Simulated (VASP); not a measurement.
Slab: ZnBrF, a slab with vacuum.

```xyz
3
Lattice="3.4792 0.0000 0.0000 -1.7396 3.0131 0.0000 0.0000 0.0000 28.5939" Properties=species:S:1:pos:R:3 pbc="T T T"
Zn    0.0000    0.0000    9.2289
F     0.0000    2.0087   10.0864
Br    1.7396    1.0044    7.6848
```

Program: VASP 6.6.1. Alike in all runs: task single point; no spin polarisation; cell as given; k mesh 12 × 12 × 1; cutoff (eV) 520.

Problem. Order these runs on this cell by their band gap on the k mesh, lowest first.
A. level LDA; potentials or basis VASP PAW LDA potentials, release 64 (Zn, F, Br); smearing gaussian 0.01 eV
B. level PBE; potentials or basis VASP PAW PBE potentials, release 64 (Zn, F, Br); smearing fermi-dirac 0.02 eV
C. level r2SCAN; potentials or basis VASP PAW PBE potentials, release 64 (Zn, F, Br); smearing gaussian 0.01 eV

Solution. A (2.19 eV), B (2.37 eV), C (2.92 eV).

A k mesh can miss the band edges.

Wall times with 3 atoms in the input: LDA single point, 1.7 min; PBE single point, 2 min; r2SCAN single point, 6.2 min. They ran on one MPI rank of AMD EPYC 9R45 (Zen 5). Each time covers all that its run computed. The hosts were shared, so the times are rough.
